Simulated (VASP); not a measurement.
Wanted: the native input for a VASP 6.6.1 run.

* Task: relaxation of the atoms
* Functional: PBEsol
* Potentials or basis: VASP PAW PBE potentials, release 64 (K_sv, Ta_pv, O)
* Cutoff: 520 eV
* k mesh: 6 × 6 × 6
* Occupations: fermi-dirac, width 0.02 eV
* Spin: no spin polarisation
* Dipole correction: no
* Further INCAR settings: ALGO = Normal; EDIFF = 1e-07; IBRION = 2; EDIFFG = -0.015; NSW = 80

The structure of KTaO3 lies in POSCAR:

```
KTaO3
1.0
    3.9615320794      0.0000000000      0.0000000000
    0.0000000000      3.9615320794      0.0000000000
    0.0000000000      0.0000000000      3.9615320794
K Ta O
1 1 3
Direct
    0.5000000000      0.5000000000      0.5000000000
    0.0000000000      0.0000000000      0.0000000000
    0.5000000000      0.0000000000      0.0000000000
    0.0000000000      0.5000000000      0.0000000000
    0.0000000000      0.0000000000      0.5000000000
```

These files were run (other wordings do the same):

INCAR

```
SYSTEM = KTaO3
ALGO = Normal
EDIFF = 1E-7
EDIFFG = -0.015
ENCUT = 520
GGA = PS
GGA_COMPAT = .FALSE.
IBRION = 2
ISIF = 2
ISMEAR = -1
LASPH = .TRUE.
LCHARG = .FALSE.
LREAL = .FALSE.
LWAVE = .FALSE.
NELM = 120
NELMIN = 4
NSW = 80
PREC = Accurate
SIGMA = 0.02
```

KPOINTS

```
k-points
0
G
  6 6 6
  0 0 0
```

Potentials or basis: VASP PAW PBE potentials, release 64 (K_sv, Ta_pv, O).

Run with:

```console
$ cat potpaw_PBE.64/K_sv/POTCAR potpaw_PBE.64/Ta_pv/POTCAR potpaw_PBE.64/O/POTCAR > POTCAR
$ mpirun -np 1 vasp_std > vasp.out
```

It gave:

```
Pressure after relaxing : 4.6 GPa
Band gap on the k mesh  : 2.12 eV (least direct gap 2.74 eV)
```

Caveat: the relaxation stopped at its first step, so nothing moved; the PAW data sets were made with another functional, which shifts forces and pressure a little; spin-orbit coupling is left out, which moves the levels of the heavy elements.

It took 27 s on 1 thread of Oxide Virtual Turin-like Processor, on a shared host, peak memory 0.15 GiB.
